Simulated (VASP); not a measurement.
# H (P1) in VASP: single point with r2SCAN

Aim: the single point of H with r2SCAN.

Program: VASP 6.6.1. These are calculated values, not measurements. Logs are shortened: lines on timing, memory, paths and dates and some standing lists are left out, and cuts for length are marked.

**1. The cell of the first run**

The typed cell holds 8 atoms: a = 3.810 Å, b = 3.807 Å, c = 3.805 Å, α = 89.87°, β = 89.95°, γ = 90.04°.

**2. Single point, r2SCAN**

Contents of POSCAR:

```
H
1.0
    3.8104725200     -0.0013925200      0.0016919200
   -0.0013925200      3.8070374400      0.0043905600
    0.0016919200      0.0043905600      3.8048944000
H
8
Direct
    0.0141300000      0.0032010000      0.9994010000
    0.4976800000      0.4629120000      0.5268470000
    0.9988360000      0.5174130000      0.2538420000
    0.0398980000      0.4801490000      0.7351630000
    0.2099860000      0.0224200000      0.4910300000
    0.7257810000      0.0105840000      0.5173350000
    0.5278350000      0.7431940000      0.9945870000
    0.5079870000      0.2579810000      0.9659160000
```

Contents of INCAR.step1:

```
SYSTEM = H
PREC = Accurate
ENCUT = 550
ISMEAR = 1
SIGMA = 0.05
LREAL = .FALSE.
LASPH = .TRUE.
NELM = 120
NBANDS = 14
GGA = PE
ALGO = Normal
EDIFF = 1E-5
LWAVE = .TRUE.
LCHARG = .FALSE.
GGA_COMPAT = .FALSE.
```

Contents of INCAR.step2:

```
SYSTEM = H
PREC = Accurate
ENCUT = 550
EDIFF = 1E-6
ISMEAR = 1
SIGMA = 0.05
LREAL = .FALSE.
LASPH = .TRUE.
NELM = 120
ALGO = Normal
ISIF = 2
LWAVE = .FALSE.
LCHARG = .TRUE.
METAGGA = R2SCAN
LMIXTAU = .TRUE.
LELF = .TRUE.
LVHAR = .TRUE.
NBANDS = 14
ISTART = 1
GGA_COMPAT = .FALSE.
```

Contents of KPOINTS:

```
Automatic mesh
0
Gamma
  5 5 5
  0.5 0.5 0
```

Potentials or basis: VASP PAW PBE potentials, release 64 (H).

Command:

```
> cat potpaw_PBE.64/H/POTCAR > POTCAR
> cp INCAR.step1 INCAR
> mpirun -np 1 vasp_std > vasp.out
> cp INCAR.step2 INCAR
> mpirun -np 1 vasp_std > vasp.out
```

OUTCAR:

```text
SYSTEM = H
   PREC = Accurate
   ENCUT = 550
   EDIFF = 1E-6
   ISMEAR = 1
   LREAL = .FALSE.
   LASPH = .TRUE.
   NELM = 120
   ISIF = 2
   METAGGA = R2SCAN
   ISTART = 1

 ion  position               nearest neighbor table
   1  0.014  0.003  0.999-
   2  0.498  0.463  0.527-
   3  0.999  0.517  0.254-
   4  0.040  0.480  0.735-
   5  0.210  0.022  0.491-
   6  0.726  0.011  0.517-
   7  0.528  0.743  0.995-
   8  0.508  0.258  0.966-

  LATTYP: Found a triclinic cell.
 ALAT       =     3.8048973094
 B/A-ratio  =     1.4146214650
 C/A-ratio  =     1.7346443890
 COS(alpha) =     0.0000438084
 COS(beta)  =     0.5783305821
 COS(gamma) =     0.7062740512

  Lattice vectors:

 A1 = (  -0.0016919200,  -0.0043905600,  -3.8048944000)
 A2 = (   3.8087806000,  -0.0057830800,  -3.8032024800)
 A3 = (  -3.8107719200,  -3.8100354800,  -3.8109768800)

Analysis of symmetry for initial positions (statically):
=====================================================================
 Subroutine PRICEL returns:
 Original cell was already a primitive cell.

 Routine SETGRP: Setting up the symmetry group for a
 triclinic supercell.

 Subroutine GETGRP returns: Found  1 space group operations
 (whereof  1 operations were pure point group operations)
 out of a pool of  2 trial point group operations.

The static configuration has the point symmetry C_1 .

Analysis of symmetry for dynamics (positions and initial velocities):
=====================================================================
 Subroutine PRICEL returns:
 Original cell was already a primitive cell.

 Routine SETGRP: Setting up the symmetry group for a
 triclinic supercell.

 Subroutine GETGRP returns: Found  1 space group operations
 (whereof  1 operations were pure point group operations)
 out of a pool of  2 trial point group operations.

The dynamic configuration has the point symmetry C_1 .

 Subroutine INISYM returns: Found  1 space group operations
 (whereof  1 operations are pure point group operations),
 and found     1 'primitive' translations

----------------------------------------------------------------------------------------

                                     Primitive cell

  volume of cell :      55.1960

  direct lattice vectors                    reciprocal lattice vectors
     3.810472520 -0.001392520  0.001691920     0.262434731  0.000096127 -0.000116808
    -0.001392520  3.807037440  0.004390560     0.000096127  0.262671823 -0.000303146
     0.001691920  0.004390560  3.804894400    -0.000116808 -0.000303146  0.262819785

  length of vectors
     3.810473150  3.807040226  3.804897309     0.262434775  0.262672016  0.262819986

  position of ions in fractional coordinates (direct lattice)
     0.014130000  0.003201000  0.999401000
     0.497680000  0.462912000  0.526847000
     0.998836000  0.517413000  0.253842000
     0.039898000  0.480149000  0.735163000
     0.209986000  0.022420000  0.491030000
     0.725781000  0.010584000  0.517335000
     0.527835000  0.743194000  0.994587000
     0.507987000  0.257981000  0.965916000

  ion indices of the primitive-cell ions
   primitive index   ion index
                 1           1
                 2           2
                 3           3
                 4           4
                 5           5
                 6           6
                 7           7
                 8           8

----------------------------------------------------------------------------------------

 KPOINTS: Automatic mesh

Automatic generation of k-mesh.
 Grid dimensions read from file:
 generate k-points for:    5    5    5

 Generating k-lattice:

  Cartesian coordinates                     Fractional coordinates (reciprocal lattice)
     0.052486946  0.000019225 -0.000023362     0.200000000 -0.000000000 -0.000000000
     0.000019225  0.052534365 -0.000060629    -0.000000000  0.200000000  0.000000000
    -0.000023362 -0.000060629  0.052563957    -0.000000000  0.000000000  0.200000000

  Length of vectors
     0.052486955  0.052534403  0.052563997

  Shift w.r.t. Gamma in fractional coordinates (k-lattice)
     0.500000000  0.500000000  0.000000000

 Subroutine IBZKPT returns following result:
 ===========================================

 Found     63 irreducible k-points:

 Following reciprocal coordinates:
            Coordinates               Weight
  0.100000  0.100000  0.000000      2.000000
  0.300000  0.100000  0.000000      2.000000
  0.500000  0.100000  0.000000      2.000000
 -0.300000  0.100000  0.000000      2.000000
 -0.100000  0.100000  0.000000      2.000000
  0.100000  0.300000  0.000000      2.000000
[... 16 lines left out ...]
 -0.100000  0.300000  0.200000      2.000000
  0.100000  0.500000  0.200000      2.000000
 [... further k-points ...]
   k-points           NKPTS =     63   k-points in BZ     NKDIM =     63   number of bands    NBANDS=     14
   number of dos      NEDOS =    301   number of ions     NIONS =      8
   total plane-waves  NPLWV =  27000
   dimension x,y,z NGX =    30 NGY =   30 NGZ =   30
   dimension x,y,z NGXF=    60 NGYF=   60 NGZF=   60
   ions per type =               8
   NGX,Y,Z   is equivalent  to a cutoff of  13.09, 13.10, 13.11 a.u.
   NGXF,Y,Z  is equivalent  to a cutoff of  26.18, 26.20, 26.22 a.u.
 SYSTEM =  H
   PREC   = accura    normal or accurate (medium, high low for compatibility)
   ISTART =      1    job   : 0-new  1-cont  2-samecut
   ICHARG =      0    charge: 1-file 2-atom 10-const
   ISPIN  =      1    spin polarized calculation?
   LNONCOLLINEAR =      F non collinear calculations
   LSORBIT =      F    spin-orbit coupling
   LASPH  =      T    aspherical Exc in radial PAW
   ENCUT  =  550.0 eV  40.42 Ry    6.36 a.u.   7.29  7.28  7.28*2*pi/ulx,y,z
   NELM   =    120;   NELMIN=  2; NELMDL=  0     # of ELM steps
   EDIFF  = 0.1E-05   stopping-criterion for ELM
   LREAL  =      F    real-space projection
   EDIFFG = 0.1E-04   stopping-criterion for IOM
   NSW    =      0    number of steps for IOM
   IBRION =     -1    ionic relax: 0-MD 1-quasi-New 2-CG
   NFREE  =      0    steps in history (QN), initial steepest desc. (CG)
   ISIF   =      2    stress and relaxation
   ISYM   =      2    0-nonsym 1-usesym 2-fastsym
   POTIM  = 0.5000    time-step for ionic-motion
   TEBEG  =    0.0;   TEEND  =   0.0 temperature during run
   PSTRESS=    0.0 pullay stress
   NELECT =       8.0000    total number of electrons
   NUPDOWN=      -1.0000    fix difference up-down
   EMIN   =  10.00;   EMAX   =-10.00  energy-range for DOS
   EFERMI =   0.00;   METHOD = LEGACY
   ISMEAR =     1;   SIGMA  =   0.05  broadening in eV -4-tet -1-fermi 0-gaus
   EFERMI_NEDOS =   21; number of points for ismear=-14 and -15
   IALGO  =     38    algorithm
   IMIX   =      4    mixing-type and parameters
     AMIX     =   0.40;   BMIX     =  1.00
     AMIX_MAG =   1.60;   BMIX_MAG =  1.00
  volume/ion in A,a.u.               =       6.90        46.56
  Fermi-wavevector in a.u.,A,eV,Ry     =   0.859941  1.625054 10.061498  0.739499
  Thomas-Fermi vector in A             =   1.977372
   LORBIT       =      0    0 simple, 1 ext, 2 COOP (PROOUT), +10 PAW based schemes
   METAGGA = R2SCAN    functional components
   LHFCALC =     F    Hartree Fock is set to
   AEXX    =    0.0000 exact exchange contribution
   IVDW    =     0    specifies the selected vdW correction
   LEPSILON=     F    determine dielectric tensor
   LRPA    =     F    only Hartree local field effects (RPA)
 non-spin polarized calculation
 Methfessel and Paxton  Order N= 1 SIGMA  =   0.05
  energy-cutoff  :      550.00
  volume of cell :       55.20
 maximum number of plane-waves:      1631
 NGX is ok and might be reduce to    30

 number of electron       8.0000000 magnetization

 Free energy of the ion-electron system (eV)
  ---------------------------------------------------
  ext. energy  EPLUGINS =         0.00000000
  ---------------------------------------------------
  free energy    TOTEN  =       -13.15340048 eV

  energy without entropy =      -13.15235780  energy(sigma->0) =      -13.15305292

 E-fermi :  -2.2659     XC(G=0):  -8.7236

 val. band max:       -2.2750827320   @ k =  -0.3000  -0.3000   0.4000
 cond. band min:      -2.2634362011   @ k =   0.1000   0.5000   0.0000
 fundamental gap:      0.0116465309
 Fermi energy:        -2.2659304730

 k-point     1 :       0.1000    0.1000    0.0000
  band No.  band energies     occupation
      1     -10.9947      2.00000
      2      -3.9193      2.00000
      3      -3.5908      2.00000
      4      -2.7651      2.00000
      5      -0.2738      0.00000
      6       0.5035      0.00000
      7       0.6687      0.00000
      8       2.0814      0.00000
      9       7.9026      0.00000
     10       8.3299      0.00000
     11       9.2131      0.00000
     12      11.6551      0.00000
     13      12.2401      0.00000
     14      12.7659      0.00000

 k-point     2 :       0.3000    0.1000    0.0000
  band No.  band energies     occupation
      1     -10.1873      2.00000
      2      -6.3285      2.00000
      3      -2.9975      2.00000
      4      -2.1984     -0.06680
      5      -0.2622      0.00000
      6       0.5005      0.00000
      7       0.9171      0.00000
      8       1.3762      0.00000
      9       7.5701      0.00000
     10       8.0091      0.00000
     11      10.0449      0.00000
     12      10.9346      0.00000
     13      11.8463      0.00000
     14      12.9788      0.00000

 k-point     3 :       0.5000    0.1000    0.0000
  band No.  band energies     occupation
      1      -8.6894      2.00000
      2      -8.5066      2.00000
      3      -2.1161     -0.00019
      4      -1.6671     -0.00000
      5      -0.9188      0.00000
      6       0.0099      0.00000
      7       0.6001      0.00000
      8       1.4365      0.00000
      9       7.0447      0.00000
     10       7.5761      0.00000
     11      11.2468      0.00000
     12      11.3347      0.00000
     13      11.9960      0.00000
     14      13.2748      0.00000
[... 324 lines left out ...]
 k-point    23 :      -0.1000    0.3000    0.2000
  band No.  band energies     occupation
      1      -9.8018      2.00000
      2      -5.9135      2.00000
      3      -3.9938      2.00000
      4      -2.6888      2.00000
      5      -0.9857      0.00000
      6       0.1757      0.00000
      7       1.1801      0.00000
      8       1.7922      0.00000
      9       7.9138      0.00000
     10       8.5826      0.00000
     11      10.2133      0.00000
     12      11.0006      0.00000
     13      11.9913      0.00000
     14      13.1117      0.00000

 k-point    24 :       0.1000    0.5000    0.2000
  band No.  band energies     occupation
      1      -8.5318      2.00000
      2      -7.8321      2.00000
      3      -2.9403      2.00000
      4      -2.5752      2.00000
      5      -1.5344     -0.00000
      6      -0.8226      0.00000
      7       1.4012      0.00000
      8       1.6308      0.00000
      9       7.9374      0.00000
     10       9.0310      0.00000
     11       9.9464      0.00000
     12      11.2379      0.00000
     13      12.2956      0.00000
     14      14.0177      0.00000

 [... further k-points ...]

------------------------ aborting loop because EDIFF is reached ----------------------------------------

  FORCE on cell =-STRESS in cart. coord.  units (eV):
  Direction    XX          YY          ZZ          XY          YZ          ZX
  --------------------------------------------------------------------------------------
  -------------------------------------------------------------------------------------
  Total       -6.8990359     -7.1698936     -8.9193791      0.0454641      0.4016525      0.2429208
  in kB     -200.2585730   -208.1207695   -258.9031516      1.3196887     11.6587831      7.0512699
  external PRESSURE =    -222.4274980 kB  Pullay stress =       0.0000000 kB

 VOLUME and BASIS-vectors are now :
 -----------------------------------------------------------------------------
  energy-cutoff  :      550.00
  volume of cell :       55.20
      direct lattice vectors                 reciprocal lattice vectors
     3.810472520 -0.001392520  0.001691920     0.262434731  0.000096127 -0.000116808
    -0.001392520  3.807037440  0.004390560     0.000096127  0.262671823 -0.000303146
     0.001691920  0.004390560  3.804894400    -0.000116808 -0.000303146  0.262819785

 POSITION                                       TOTAL-FORCE (eV/Angst)
 -----------------------------------------------------------------------------------
      0.05553      0.01655      3.80265         0.076425      0.046277     -0.002366
      1.89664      1.76394      2.00747        -0.191621     -0.637736      0.627364
      3.80575      1.96953      0.96980        -0.020770      0.058205      0.384928
      0.15261      1.83112      2.79939         0.349620     -0.086273     -0.544536
      0.80095      0.08722      1.86877        -0.544970      0.129884     -0.134472
      2.76643      0.04155      1.96968         0.099324      0.335290      0.213217
      2.01195      2.83300      3.78845         0.192021     -0.360518     -0.176948
      1.93695      0.98568      3.67720         0.039971      0.514871     -0.367187
 -----------------------------------------------------------------------------------
    total drift:                                0.000171      0.000009     -0.000014

  FREE ENERGIE OF THE ION-ELECTRON SYSTEM (eV)
  ---------------------------------------------------
  free  energy   TOTEN  =       -13.1534004828 eV

  energy  without entropy=      -13.1523577970  energy(sigma->0) =      -13.15305292
```

Run time: 3.6 min. Hardware: 1 thread of Intel Xeon (Emerald Rapids), shared host; peak memory 0.18 GiB.

What came out:

```
Free energy            : -13.1534 eV
Pressure               : -22.2 GPa
Largest force          : 0.915 eV/Å
Band gap on the k mesh : zero (bands 4 and 5 overlap by 1.50 eV)
```

Forces in eV/Å, atoms in the order of the input:
```
H    0.076  0.046 -0.002
H   -0.192 -0.638  0.627
H   -0.021  0.058  0.385
H    0.350 -0.086 -0.545
H   -0.545  0.130 -0.134
H    0.099  0.335  0.213
H    0.192 -0.361 -0.177
H    0.040  0.515 -0.367
```

Stress tensor (GPa, compression positive):
```
-20.03   0.13   0.71
  0.13 -20.81   1.17
  0.71   1.17 -25.89
```

Caveat: the stress differs along the axes, from -26 to -20 GPa; the nearest neighbours stand farther apart than a usual bond; the PAW data sets were made with another functional, which shifts forces and pressure a little.
